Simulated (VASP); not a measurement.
# K2NaTeAs2 (P1) in VASP: single point with PBE

Aim: the single point of K2NaTeAs2 with PBE.

Everything below comes from runs of VASP 6.6.1. Logs are shortened: lines on timing, memory, paths and dates and some standing lists are left out, and cuts for length are marked.

### Step 1. The cell of the first run

The typed cell holds 12 atoms: a = 6.991 Å, b = 6.979 Å, c = 9.299 Å, α = 67.96°, β = 112.08°, γ = 90.00°.

### Step 2. Single point, PBE

File INCAR:

```
PREC = Accurate
ENCUT = 400
EDIFF = 1E-6
ISMEAR = 1
SIGMA = 0.15
LREAL = False
LASPH = True
NELM = 120
ALGO = Normal
ISIF = 2
LWAVE = False
LCHARG = False
GGA = PE
NBANDS = 53
GGA_COMPAT = False
```

File KPOINTS:

```
regular mesh
0
Gamma
  3 3 2
```

File POSCAR:

```
K2NaTeAs2
1.0
    0.0000000000      0.0000002200      6.9909450000
    6.9785770000     -0.0000002200      0.0000000000
    3.4892887500      7.8784567800     -3.4954727500
Na As Te K
2 4 2 4
Direct
    0.2545013731      0.0017786994      0.0066125824
    0.7507832011     -0.0039310621     -0.0019653806
    0.5999175480      0.6203303867      0.2037437089
    0.3958886550      0.3875365011      0.7949751040
    0.8992490470      0.8197003021      0.7977529303
    0.0908950909      0.1772239012      0.2003916583
    0.7469641544      0.4981588084     -0.0014678071
    0.2543432031      0.5008501347     -0.0008773223
    0.8282477665      0.4180138804      0.6517841061
    0.1866913861      0.5837921764      0.3565438214
    0.6820703180      0.0615222009      0.3550283947
    0.3273221362      0.9270488205      0.6511365455
```

Potentials or basis: VASP PAW PBE potentials, release 64 (Na_pv, As, Te, K_sv).

On the command line:

```
$ cat potpaw_PBE.64/Na_pv/POTCAR potpaw_PBE.64/As/POTCAR potpaw_PBE.64/Te/POTCAR potpaw_PBE.64/K_sv/POTCAR > POTCAR
$ mpirun -np 1 vasp_std > vasp.out
```

OUTCAR:

```text
PREC = Accurate
   ENCUT = 400
   EDIFF = 1E-6
   ISMEAR = 1
   LREAL = False
   LASPH = True
   NELM = 120
   ISIF = 2
   GGA = PE

 ion  position               nearest neighbor table
   1  0.255  0.002  0.007-
   2  0.751  0.996  0.998-
   3  0.600  0.620  0.204-   8 2.81   7 2.85
   4  0.396  0.388  0.795-   8 2.78   7 2.79
   5  0.899  0.820  0.798-   8 2.83   7 2.83
   6  0.091  0.177  0.200-   7 2.79   8 2.89
   7  0.747  0.498  0.999-   6 2.79   4 2.79   5 2.83   3 2.85   8 3.45   8 3.55  12 3.69   9 3.71
                            11 3.75
   8  0.254  0.501  0.999-   4 2.78   3 2.81   5 2.83   6 2.89   7 3.45   7 3.55  12 3.69   9 3.72

   9  0.828  0.418  0.652-   7 3.71   8 3.72
  10  0.187  0.584  0.357-
  11  0.682  0.062  0.355-   7 3.75
  12  0.327  0.927  0.651-   8 3.69   7 3.69

  LATTYP: Found a body centered orthorhombic cell.
 ALAT       =     6.9785770000
 B/A-ratio  =     1.0017722811
 C/A-ratio  =     2.2578978494

  Lattice vectors:

 A1 = (  -3.4892887500,  -7.8784567800,   3.4954727500)
 A2 = (   3.4892882500,  -7.8784572200,  -3.4954722500)
 A3 = (   3.4892887500,   7.8784570000,   3.4954722500)

Analysis of symmetry for initial positions (statically):
=====================================================================
 Subroutine PRICEL returns:
 Original cell was already a primitive cell.

 Routine SETGRP: Setting up the symmetry group for a
 body centered orthorhombic supercell.

 Subroutine GETGRP returns: Found  1 space group operations
 (whereof  1 operations were pure point group operations)
 out of a pool of  8 trial point group operations.

The static configuration has the point symmetry C_1 .

Analysis of symmetry for dynamics (positions and initial velocities):
=====================================================================
 Subroutine PRICEL returns:
 Original cell was already a primitive cell.

 Routine SETGRP: Setting up the symmetry group for a
 body centered orthorhombic supercell.

 Subroutine GETGRP returns: Found  1 space group operations
 (whereof  1 operations were pure point group operations)
 out of a pool of  8 trial point group operations.

The dynamic configuration has the point symmetry C_1 .

 Subroutine INISYM returns: Found  1 space group operations
 (whereof  1 operations are pure point group operations),
 and found     1 'primitive' translations

----------------------------------------------------------------------------------------

                                     Primitive cell

  volume of cell :     384.3651

  direct lattice vectors                    reciprocal lattice vectors
     0.000000000  0.000000220  6.990945000     0.000000002  0.063464208  0.143042176
     6.978577000 -0.000000220  0.000000000     0.143295687 -0.063464208  0.000000002
     3.489288750  7.878456780 -3.495472750     0.000000004  0.126928407 -0.000000004

  length of vectors
     6.990945000  6.978577000  9.298577685     0.156488881  0.156720642  0.126928407

  position of ions in fractional coordinates (direct lattice)
     0.254501373  0.001778699  0.006612582
     0.750783201  0.996068938  0.998034619
     0.599917548  0.620330387  0.203743709
     0.395888655  0.387536501  0.794975104
     0.899249047  0.819700302  0.797752930
     0.090895091  0.177223901  0.200391658
     0.746964154  0.498158808  0.998532193
     0.254343203  0.500850135  0.999122678
     0.828247766  0.418013880  0.651784106
     0.186691386  0.583792176  0.356543821
     0.682070318  0.061522201  0.355028395
     0.327322136  0.927048820  0.651136546

  ion indices of the primitive-cell ions
   primitive index   ion index
                 1           1
                 2           2
                 3           3
                 4           4
                 5           5
                 6           6
                 7           7
                 8           8
                 9           9
                10          10
                11          11
                12          12

----------------------------------------------------------------------------------------

 KPOINTS: regular mesh

Automatic generation of k-mesh.
 Grid dimensions read from file:
 generate k-points for:    3    3    2

 Generating k-lattice:

  Cartesian coordinates                     Fractional coordinates (reciprocal lattice)
     0.000000001  0.021154736  0.047680725     0.333333333 -0.000000000  0.000000000
     0.047765229 -0.021154736  0.000000001     0.000000000  0.333333333 -0.000000000
     0.000000002  0.063464204 -0.000000002     0.000000000 -0.000000000  0.500000000

  Length of vectors
     0.052162960  0.052240214  0.063464204

  Shift w.r.t. Gamma in fractional coordinates (k-lattice)
     0.000000000  0.000000000  0.000000000

 -----------------------------------------------------------------------------
|                                                                             |
|           W    W    AA    RRRRR   N    N  II  N    N   GGGG   !!!           |
|           W    W   A  A   R    R  NN   N  II  NN   N  G    G  !!!           |
|           W    W  A    A  R    R  N N  N  II  N N  N  G       !!!           |
|           W WW W  AAAAAA  RRRRR   N  N N  II  N  N N  G  GGG   !            |
|           WW  WW  A    A  R   R   N   NN  II  N   NN  G    G                |
|           W    W  A    A  R    R  N    N  II  N    N   GGGG   !!!           |
|                                                                             |
|     Your reciprocal lattice and k-lattice belong to different lattice       |
|     classes:                                                                |
|                                                                             |
|        The reciprocal lattice is face-centered orthorhombic,                |
|        whereas your k-lattice is triclinic.                                 |
|                                                                             |
|     Results are often still useful ...                                      |
|                                                                             |
 -----------------------------------------------------------------------------

 WARNING: IBZKPT: internal override: KBLOWUP is changed to .FALSE.
      ... skipping the blow-up phase ...

 Subroutine IBZKPT returns following result:
 ===========================================

 Found     10 irreducible k-points:

 Following reciprocal coordinates:
            Coordinates               Weight
  0.000000  0.000000  0.000000      1.000000
  0.333333 -0.000000 -0.000000      2.000000
  0.000000  0.333333 -0.000000      2.000000
  0.333333  0.333333  0.000000      2.000000
 -0.333333  0.333333  0.000000      2.000000
 -0.000000 -0.000000  0.500000      1.000000
  0.333333  0.000000  0.500000      2.000000
 -0.000000  0.333333  0.500000      2.000000
  0.333333  0.333333  0.500000      2.000000
 -0.333333  0.333333  0.500000      2.000000
   k-points           NKPTS =     10   k-points in BZ     NKDIM =     10   number of bands    NBANDS=     53
   number of dos      NEDOS =    301   number of ions     NIONS =     12
   total plane-waves  NPLWV = 147456
   dimension x,y,z NGX =    48 NGY =   48 NGZ =   64
   dimension x,y,z NGXF=    96 NGYF=   96 NGZF=  128
   ions per type =               2   4   2   4
   NGX,Y,Z   is equivalent  to a cutoff of  11.41, 11.43, 11.44 a.u.
   NGXF,Y,Z  is equivalent  to a cutoff of  22.83, 22.87, 22.88 a.u.
 SYSTEM =  unknown system
   PREC   = accura    normal or accurate (medium, high low for compatibility)
   ISTART =      0    job   : 0-new  1-cont  2-samecut
   ICHARG =      2    charge: 1-file 2-atom 10-const
   ISPIN  =      1    spin polarized calculation?
   LNONCOLLINEAR =      F non collinear calculations
   LSORBIT =      F    spin-orbit coupling
   LASPH  =      T    aspherical Exc in radial PAW
   ENCUT  =  400.0 eV  29.40 Ry    5.42 a.u.  11.40 11.38 15.16*2*pi/ulx,y,z
   NELM   =    120;   NELMIN=  2; NELMDL= -5     # of ELM steps
   EDIFF  = 0.1E-05   stopping-criterion for ELM
   LREAL  =      F    real-space projection
   EDIFFG = 0.1E-04   stopping-criterion for IOM
   NSW    =      0    number of steps for IOM
   IBRION =     -1    ionic relax: 0-MD 1-quasi-New 2-CG
   NFREE  =      0    steps in history (QN), initial steepest desc. (CG)
   ISIF   =      2    stress and relaxation
   ISYM   =      2    0-nonsym 1-usesym 2-fastsym
   POTIM  = 0.5000    time-step for ionic-motion
   TEBEG  =    0.0;   TEEND  =   0.0 temperature during run
   PSTRESS=    0.0 pullay stress
   NELECT =      82.0000    total number of electrons
   NUPDOWN=      -1.0000    fix difference up-down
   EMIN   =  10.00;   EMAX   =-10.00  energy-range for DOS
   EFERMI =   0.00;   METHOD = LEGACY
   ISMEAR =     1;   SIGMA  =   0.15  broadening in eV -4-tet -1-fermi 0-gaus
   EFERMI_NEDOS =   21; number of points for ismear=-14 and -15
   IALGO  =     38    algorithm
   IMIX   =      4    mixing-type and parameters
     AMIX     =   0.40;   BMIX     =  1.00
     AMIX_MAG =   1.60;   BMIX_MAG =  1.00
  volume/ion in A,a.u.               =      32.03       216.15
  Fermi-wavevector in a.u.,A,eV,Ry     =   0.978209  1.848546 13.019307  0.956892
  Thomas-Fermi vector in A             =   2.108966
   LORBIT       =      0    0 simple, 1 ext, 2 COOP (PROOUT), +10 PAW based schemes
   GGA     = PE    functional components
   LHFCALC =     F    Hartree Fock is set to
   AEXX    =    0.0000 exact exchange contribution
   IVDW    =     0    specifies the selected vdW correction
   LEPSILON=     F    determine dielectric tensor
   LRPA    =     F    only Hartree local field effects (RPA)
 non-spin polarized calculation
 Methfessel and Paxton  Order N= 1 SIGMA  =   0.15
  energy-cutoff  :      400.00
  volume of cell :      384.37
 maximum number of plane-waves:      7000
 NGX is ok and might be reduce to    48

 number of electron      82.0000001 magnetization

 Free energy of the ion-electron system (eV)
  ---------------------------------------------------
  ext. energy  EPLUGINS =         0.00000000
  ---------------------------------------------------
  free energy    TOTEN  =       -34.07974234 eV

  energy without entropy =      -34.07996828  energy(sigma->0) =      -34.07981765

 E-fermi :   2.9532     XC(G=0):  -8.0006

 val. band max:        2.9403809625   @ k =   0.0000   0.3333  -0.0000
 cond. band min:       2.9591947899   @ k =   0.3333   0.3333   0.5000
 fundamental gap:      0.0188138274
 Fermi energy:         2.9532279972

 k-point     1 :       0.0000    0.0000    0.0000
  band No.  band energies     occupation
      1     -28.6159      2.00000
      2     -28.6037      2.00000
      3     -28.5690      2.00000
      4     -28.5551      2.00000
      5     -21.7338      2.00000
      6     -21.7273      2.00000
[... 45 lines left out ...]
     52       6.3850      0.00000
     53       6.3987      0.00000

 k-point     2 :       0.3333   -0.0000   -0.0000
  band No.  band energies     occupation
      1     -28.6153      2.00000
      2     -28.6043      2.00000
      3     -28.5686      2.00000
      4     -28.5556      2.00000
      5     -21.7337      2.00000
      6     -21.7219      2.00000
[... 45 lines left out ...]
     52       6.1030      0.00000
     53       6.1270      0.00000
[... 390 lines left out ...]
     52       6.1428      0.00000
     53       6.4946      0.00000

 k-point    10 :      -0.3333    0.3333    0.5000
  band No.  band energies     occupation
      1     -28.6151      2.00000
      2     -28.6042      2.00000
      3     -28.5687      2.00000
      4     -28.5557      2.00000
      5     -21.7337      2.00000
      6     -21.7219      2.00000
[... 45 lines left out ...]
     52       6.2096      0.00000
     53       6.3430      0.00000

------------------------ aborting loop because EDIFF is reached ----------------------------------------

  FORCE on cell =-STRESS in cart. coord.  units (eV):
  Direction    XX          YY          ZZ          XY          YZ          ZX
  --------------------------------------------------------------------------------------
  -------------------------------------------------------------------------------------
  Total        1.5099712      3.2565761      8.3838533      0.3947849     -0.3930588      0.2193719
  in kB        6.2941244     13.5746265     34.9470341      1.6456109     -1.6384160      0.9144242
  external PRESSURE =      18.2719284 kB  Pullay stress =       0.0000000 kB

 VOLUME and BASIS-vectors are now :
 -----------------------------------------------------------------------------
  energy-cutoff  :      400.00
  volume of cell :      384.37
      direct lattice vectors                 reciprocal lattice vectors
     0.000000000  0.000000220  6.990945000     0.000000002  0.063464208  0.143042176
     6.978577000 -0.000000220  0.000000000     0.143295687 -0.063464208  0.000000002
     3.489288750  7.878456780 -3.495472750     0.000000004  0.126928407 -0.000000004

 POSITION                                       TOTAL-FORCE (eV/Angst)
 -----------------------------------------------------------------------------------
      0.03549      0.05210      1.75609        -0.047822     -0.078875      0.002762
     10.43357      7.86297      1.76008         0.033286      0.018000     -0.046925
      5.03994      1.60519      3.48181         0.389006      0.417956     -0.063171
      5.47835      6.26318     -0.01118        -0.529520     -0.350336      0.001340
      8.50393      6.28506      3.49808         0.333965     -0.218282      0.025487
      1.93599      1.57878     -0.06502        -0.272352      0.306234     -0.081571
      6.96061      7.86689      1.73164        -0.096452      0.091144      0.120824
      6.98145      7.87154     -1.71431         0.167123     -0.025861      0.146178
      5.19141      5.13505      3.51194        -0.004163     -0.069883     -0.000094
      5.31812      2.80901      0.05886        -0.084883     -0.026650     -0.054335
      1.66813      2.79708      3.52732         0.066403      0.020941     -0.020142
      8.74148      5.12995      0.01226         0.045410     -0.084388     -0.030353
 -----------------------------------------------------------------------------------
    total drift:                                0.000446      0.000107      0.000876

  FREE ENERGIE OF THE ION-ELECTRON SYSTEM (eV)
  ---------------------------------------------------
  free  energy   TOTEN  =       -34.0797423424 eV

  energy  without entropy=      -34.0799682784  energy(sigma->0) =      -34.07981765
```

Wall time 2.9 min (1 thread of Intel Xeon (Emerald Rapids), shared host); peak memory 0.43 GiB.

Results:

| Property | Result |
| --- | --- |
| Free energy | -34.0797 eV |
| Pressure | 1.8 GPa |
| Largest force | 0.635 eV/Å |
| Band gap on the k mesh | 0.02 eV (least direct gap 0.06 eV) |

Forces on the atoms (eV/Å):
```
Na  -0.048 -0.079  0.003
Na   0.033  0.018 -0.047
As   0.389  0.418 -0.063
As  -0.530 -0.350  0.001
As   0.334 -0.218  0.025
As  -0.272  0.306 -0.082
Te  -0.096  0.091  0.121
Te   0.167 -0.026  0.146
K   -0.004 -0.070  0.000
K   -0.085 -0.027 -0.054
K    0.066  0.021 -0.020
K    0.045 -0.084 -0.030
```

Stress tensor (GPa, compression positive):
```
 0.63  0.16  0.09
 0.16  1.36 -0.16
 0.09 -0.16  3.49
```

Caveat: spin-orbit coupling is left out, which moves the levels of the heavy elements. A k mesh can miss the band edges.
